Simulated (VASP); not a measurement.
# In15GaO24 (a cell with a defect) in VASP: single point with PBE

Aim: the single point of In15GaO24 (a cell with a defect) with PBE.

Program: VASP 6.6.1. These are calculated values, not measurements. Logs are shortened: lines on timing, memory, paths and dates and some standing lists are left out, and cuts for length are marked.

## Step 1: The cell of the first run

The cell holds a defect, 40 atoms: a = 7.971 Å, b = 7.971 Å, c = 7.971 Å, α = 87.00°, β = 87.00°, γ = 87.00°.

## Step 2: Single point, PBE

The input, INCAR:

```
SYSTEM = In15GaO24
PREC = Accurate ; ENCUT = 520
EDIFF = 1E-6 ; ISMEAR = -1
SIGMA = 0.01 ; LREAL = Auto
LASPH = .True. ; NELM = 120
ALGO = Normal ; ISIF = 2
LWAVE = .False. ; LCHARG = .False.
GGA = PE ; NBANDS = 202
GGA_COMPAT = .False.
```

The input, KPOINTS:

```
regular mesh
0
Gamma
  3 3 3
  0 0 0
```

The input, POSCAR:

```
In15GaO24
1.0
   -5.4870000000     -3.1679209270      4.8366666667
    5.4870000000     -3.1679209270      4.8366666667
    0.0000000000      6.3358418540      4.8366666667
Ga In O
1 15 24
Direct
    0.3547477343      0.3547477343      0.3547477343
    0.8572164861      0.8576009287      0.3562156796
    0.8576009287      0.3562156796      0.8572164861
    0.3562156796      0.8572164861      0.8576009287
    0.1438013076      0.1438013076      0.1438013076
    0.6377517828      0.6382924498      0.1446578989
    0.6382924498      0.1446578989      0.6377517828
    0.1446578989      0.6377517828      0.6382924498
    0.6420501309      0.6420501309      0.6420501309
    0.1452960759      0.1445348117      0.6377654250
    0.1445348117      0.6377654250      0.1452960759
    0.6377654250      0.1452960759      0.1445348117
    0.8580185729      0.8580185729      0.8580185729
    0.3588309662      0.3576691722      0.8582384737
    0.3576691722      0.8582384737      0.3588309662
    0.8582384737      0.3588309662      0.3576691722
    0.6026358489      0.3981243859      0.7513893921
    0.1021720356      0.8993547257      0.7471948996
    0.1092756322      0.3951668016      0.2592541787
    0.6006815217      0.8968274941      0.2486604778
    0.7513893921      0.6026358489      0.3981243859
    0.2592541787      0.1092756322      0.3951668016
    0.2486604778      0.6006815217      0.8968274941
    0.7471948996      0.1021720356      0.8993547257
    0.3981243859      0.7513893921      0.6026358489
    0.8968274941      0.2486604778      0.6006815217
    0.8993547257      0.7471948996      0.1021720356
    0.3951668016      0.2592541787      0.1092756322
    0.3964108158      0.5846550877      0.2606600048
    0.8964968341      0.1039571860      0.2517296056
    0.8996466618      0.6010334782      0.7475650013
    0.3976973903      0.1029616168      0.7537610273
    0.2606600048      0.3964108158      0.5846550877
    0.7475650013      0.8996466618      0.6010334782
    0.7537610273      0.3976973903      0.1029616168
    0.2517296056      0.8964968341      0.1039571860
    0.5846550877      0.2606600048      0.3964108158
    0.1029616168      0.7537610273      0.3976973903
    0.1039571860      0.2517296056      0.8964968341
    0.6010334782      0.7475650013      0.8996466618
```

Potentials or basis: VASP PAW PBE potentials, release 64 (Ga_d, In_d, O).

On the command line:

```bash
> cat potpaw_PBE.64/Ga_d/POTCAR potpaw_PBE.64/In_d/POTCAR potpaw_PBE.64/O/POTCAR > POTCAR
> mpirun -np 1 vasp_std > vasp.out
```

OUTCAR:

```text
SYSTEM = In15GaO24
   PREC = Accurate
   ENCUT = 520
   EDIFF = 1E-6
   ISMEAR = -1
   LREAL = Auto
   LASPH = .True.
   NELM = 120
   ISIF = 2
   GGA = PE

 ion  position               nearest neighbor table
   1  0.355  0.355  0.355-  33 1.98  29 1.98  37 1.98  28 2.14  22 2.14  19 2.14   5 3.06  10 3.19
                            12 3.19  11 3.19
   2  0.857  0.858  0.356-  38 2.12  30 2.12  34 2.13  21 2.24  27 2.25  20 2.26   6 3.15   9 3.25
                            11 3.26  12 3.26   5 3.61   7 3.61   8 3.62  13 3.97  16 3.97  15 3.98
   3  0.858  0.356  0.857-  35 2.12  39 2.12  31 2.13  17 2.24  24 2.25  26 2.26   7 3.15   9 3.25
                            12 3.26  10 3.26   5 3.61   8 3.61   6 3.62  13 3.97  14 3.97  16 3.98
   4  0.356  0.857  0.858-  32 2.12  36 2.12  40 2.13  25 2.24  18 2.25  23 2.26   8 3.15   9 3.25
                            10 3.26  11 3.26   5 3.61   6 3.61   7 3.62  13 3.97  15 3.97  14 3.98
   5  0.144  0.144  0.144-  39 2.14  30 2.14  36 2.14  28 2.25  22 2.25  19 2.25   1 3.06  14 3.24
                            15 3.24  16 3.24   2 3.61   3 3.61   4 3.61  10 3.94  12 3.94  11 3.94
   6  0.638  0.638  0.145-  35 2.12  40 2.12  29 2.14  21 2.26  20 2.26  27 2.30   2 3.15  16 3.23
                            15 3.24  13 3.29   4 3.61   3 3.62  12 3.93  11 3.93   9 3.97   9 4.00
   7  0.638  0.145  0.638-  32 2.12  34 2.12  37 2.14  17 2.26  26 2.26  24 2.30   3 3.15  14 3.23
                            16 3.24  13 3.29   2 3.61   4 3.62  10 3.93  12 3.93   9 3.97   9 4.00
   8  0.145  0.638  0.638-  38 2.12  31 2.12  33 2.14  25 2.26  23 2.26  18 2.30   4 3.15  15 3.23
                            14 3.24  13 3.29   3 3.61   2 3.62  11 3.93  10 3.93   9 3.97   9 4.00
   9  0.642  0.642  0.642-  21 2.12  17 2.12  25 2.12  40 2.26  34 2.26  31 2.26  13 3.13   2 3.25
[... 37 lines left out ...]
  39  0.104  0.252  0.896-   3 2.12   5 2.14  14 2.24  10 2.28
  40  0.601  0.748  0.900-   6 2.12   4 2.13   9 2.26  13 2.27

  LATTYP: Found a trigonal (rhomboedric) cell.
 ALAT       =     7.9709620777
 COS(alpha) =     0.0522835256

  Lattice vectors:

 A1 = (  -5.4870000000,  -3.1679209270,   4.8366666667)
 A2 = (   5.4870000000,  -3.1679209270,   4.8366666667)
 A3 = (   0.0000000000,   6.3358418540,   4.8366666667)

Analysis of symmetry for initial positions (statically):
=====================================================================
 Subroutine PRICEL returns:
 Original cell was already a primitive cell.

 Routine SETGRP: Setting up the symmetry group for a
 trigonal (rhombohedral) supercell.

 Subroutine GETGRP returns: Found  3 space group operations
 (whereof  3 operations were pure point group operations)
 out of a pool of 12 trial point group operations.

The static configuration has the point symmetry C_3 .

Analysis of symmetry for dynamics (positions and initial velocities):
=====================================================================
 Subroutine PRICEL returns:
[... 179 lines left out ...]
   EMIN   =  10.00;   EMAX   =-10.00  energy-range for DOS
   EFERMI =   0.00;   METHOD = LEGACY
   ISMEAR =    -1;   SIGMA  =   0.01  broadening in eV -4-tet -1-fermi 0-gaus
   EFERMI_NEDOS =   21; number of points for ismear=-14 and -15
   IALGO  =     38    algorithm
   IMIX   =      4    mixing-type and parameters
     AMIX     =   0.40;   BMIX     =  1.00
     AMIX_MAG =   1.60;   BMIX_MAG =  1.00
  volume/ion in A,a.u.               =      12.61        85.10
  Fermi-wavevector in a.u.,A,eV,Ry     =   1.452068  2.744010 28.687886  2.108500
  Thomas-Fermi vector in A             =   2.569492
   LORBIT       =      0    0 simple, 1 ext, 2 COOP (PROOUT), +10 PAW based schemes
   GGA     = PE    functional components
   LHFCALC =     F    Hartree Fock is set to
   AEXX    =    0.0000 exact exchange contribution
   IVDW    =     0    specifies the selected vdW correction
   LEPSILON=     F    determine dielectric tensor
   LRPA    =     F    only Hartree local field effects (RPA)
 non-spin polarized calculation
  energy-cutoff  :      520.00
  volume of cell :      504.44
 maximum number of plane-waves:     13620
   NGX = 29   NGY = 29   NGZ = 29

 number of electron     352.0000045 magnetization

 Free energy of the ion-electron system (eV)
  ---------------------------------------------------
  ext. energy  EPLUGINS =         0.00000000
  ---------------------------------------------------
  free energy    TOTEN  =      -222.22697867 eV

  energy without entropy =     -222.22697867  energy(sigma->0) =     -222.22697867

 E-fermi :   5.7044     XC(G=0): -11.2089

 val. band max:        5.4242608035   @ k =  -0.3333   0.3333   0.0000
 cond. band min:       6.6339122174   @ k =   0.0000   0.0000   0.0000
 fundamental gap:      1.2096514139
 Fermi energy:         5.7044345807

 k-point     1 :       0.0000    0.0000    0.0000
  band No.  band energies     occupation
      1     -12.2252      2.00000
      2     -11.8086      2.00000
      3     -11.7803      2.00000
      4     -11.7803      2.00000
      5     -11.5475      2.00000
      6     -11.4770      2.00000
[... 1135 lines left out ...]
    187      11.3158      0.00000
    188      11.4056      0.00000
 [bands above 188 left out]

------------------------ aborting loop because EDIFF is reached ----------------------------------------

  FORCE on cell =-STRESS in cart. coord.  units (eV):
  Direction    XX          YY          ZZ          XY          YZ          ZX
  --------------------------------------------------------------------------------------
  -------------------------------------------------------------------------------------
  Total       19.8355031     19.8355031     16.6408595     -0.0000000      0.0000000      0.0000000
  in kB       63.0009504     63.0009504     52.8542160     -0.0000001      0.0000000      0.0000000
  external PRESSURE =      59.6187056 kB  Pullay stress =       0.0000000 kB

 VOLUME and BASIS-vectors are now :
 -----------------------------------------------------------------------------
  energy-cutoff  :      520.00
  volume of cell :      504.44
      direct lattice vectors                 reciprocal lattice vectors
    -5.487000000 -3.167920927  4.836666667    -0.091124476 -0.052610741  0.068917988
     5.487000000 -3.167920927  4.836666667     0.091124476 -0.052610741  0.068917988
     0.000000000  6.335841854  4.836666667     0.000000000  0.105221482  0.068917988

 POSITION                                       TOTAL-FORCE (eV/Angst)
 -----------------------------------------------------------------------------------
      0.00000      0.00000      5.14739        -0.000000      0.000000      0.001798
      0.00211     -3.17548     10.01690        -0.009276      0.009533     -0.005786
     -2.75110      1.58591     10.01690         0.012894      0.003267     -0.005786
      2.74899      1.58957     10.01690        -0.003618     -0.012800     -0.005786
      0.00000      0.00000      2.08656        -0.000000      0.000000     -0.010561
      0.00297     -3.12588      6.87146         0.006221      0.001376      0.020303
[... 32 lines left out ...]
      0.81083      4.55327      6.05639        -0.004731     -0.004846     -0.005904
      0.80402      1.42777     10.87401        -0.006493     -0.011751      0.006176
 -----------------------------------------------------------------------------------
    total drift:                                0.000000      0.000001     -0.031211

  FREE ENERGIE OF THE ION-ELECTRON SYSTEM (eV)
  ---------------------------------------------------
  free  energy   TOTEN  =      -222.2269786740 eV

  energy  without entropy=     -222.2269786740  energy(sigma->0) =     -222.22697867
```

OSZICAR:

```text
N       E                     dE             d eps       ncg     rms          rms(c)
DAV:   1     0.667942457930E+04    0.66794E+04   -0.14558E+05  2424   0.257E+03
DAV:   2     0.165753874005E+04   -0.50219E+04   -0.48498E+04  2424   0.800E+02
DAV:   3     0.121773671259E+02   -0.16454E+04   -0.15554E+04  2546   0.360E+02
DAV:   4    -0.251751572774E+03   -0.26393E+03   -0.25865E+03  3344   0.146E+02
DAV:   5    -0.261937658961E+03   -0.10186E+02   -0.10047E+02  3232   0.323E+01    0.446E+01
DAV:   6    -0.221552594885E+03    0.40385E+02   -0.18694E+02  3880   0.664E+01    0.364E+01
DAV:   7    -0.222500855859E+03   -0.94826E+00   -0.17306E+01  2968   0.121E+01    0.936E+00
DAV:   8    -0.222290088281E+03    0.21077E+00   -0.12705E+00  3792   0.398E+00    0.512E+00
DAV:   9    -0.222225542374E+03    0.64546E-01   -0.28893E-01  3640   0.326E+00    0.802E-01
DAV:  10    -0.222223904588E+03    0.16378E-02   -0.61207E-02  3320   0.134E+00    0.222E-01
DAV:  11    -0.222226211820E+03   -0.23072E-02   -0.88051E-03  3960   0.355E-01    0.161E-01
DAV:  12    -0.222226765503E+03   -0.55368E-03   -0.79108E-04  3072   0.150E-01    0.694E-02
DAV:  13    -0.222226982442E+03   -0.21694E-03   -0.43281E-04  3096   0.852E-02    0.204E-02
DAV:  14    -0.222226978650E+03    0.37921E-05   -0.42334E-05  3560   0.410E-02    0.156E-02
DAV:  15    -0.222226979057E+03   -0.40695E-06   -0.21525E-05  3272   0.184E-02    0.686E-03
DAV:  16    -0.222226978674E+03    0.38256E-06   -0.17748E-06  1624   0.992E-03
   1 F= -.22222698E+03 E0= -.22222698E+03  d E =-.167580E-12
```

stdout:

```text
POSCAR found type information on POSCAR GaInO
 POSCAR found :  3 types and      40 ions
 scaLAPACK will be used
 LDA part: xc-table for (Slater+PW92), standard interpolation
 POSCAR, INCAR and KPOINTS ok, starting setup
 FFT: planning ... GRIDC
 FFT: planning ... GRID_SOFT
 FFT: planning ... GRID
 WAVECAR not read
 entering main loop
```

It took 32 min on 1 thread of Intel Xeon 8259CL, shared host; peak memory 0.73 GiB.

What came out:

| Quantity | Value |
| --- | --- |
| Free energy | -222.2270 eV |
| Pressure | 6.0 GPa |
| Largest force | 0.033 eV/Å |
| Band gap on the k mesh | 1.21 eV |

Forces in eV/Å, atoms in the order of the input:
```
Ga   0.000  0.000  0.002
In  -0.009  0.010 -0.006
In   0.013  0.003 -0.006
In  -0.004 -0.013 -0.006
In   0.000  0.000 -0.011
In   0.006  0.001  0.020
In  -0.002 -0.006  0.020
In  -0.004  0.005  0.020
In   0.000  0.000  0.006
In   0.007  0.007  0.008
In   0.003 -0.010  0.008
In  -0.010  0.002  0.008
In   0.000  0.000 -0.019
In  -0.004 -0.011 -0.026
In  -0.007  0.009 -0.026
In   0.011  0.001 -0.026
O   -0.016 -0.001  0.003
O   -0.009  0.001 -0.003
O   -0.007  0.004 -0.004
O   -0.017 -0.007  0.007
O    0.009 -0.014  0.003
O    0.000 -0.009 -0.004
O    0.014 -0.011  0.007
O    0.003 -0.008 -0.003
O    0.008  0.015  0.003
O    0.003  0.018  0.007
O    0.006  0.007 -0.003
O    0.007  0.004 -0.004
O    0.028 -0.011  0.015
O    0.007 -0.002 -0.006
O    0.013  0.000  0.006
O    0.010  0.009 -0.007
O   -0.005  0.029  0.015
O   -0.007  0.011  0.006
O   -0.013  0.004 -0.007
O   -0.002  0.007 -0.006
O   -0.023 -0.019  0.015
O    0.003 -0.013 -0.007
O   -0.005 -0.005 -0.006
O   -0.006 -0.012  0.006
```

Levels at points of the mesh, in eV from the valence-band top:
```
           k point  band 173  band 174  band 175  band 176  band 177  band 178  band 179  band 180
(0.00, 0.00, 0.00)     -0.07     -0.04     -0.04     -0.02      1.21      5.07      5.07      5.16
```

Caveat: spin-orbit coupling is left out, which moves the levels of the heavy elements.
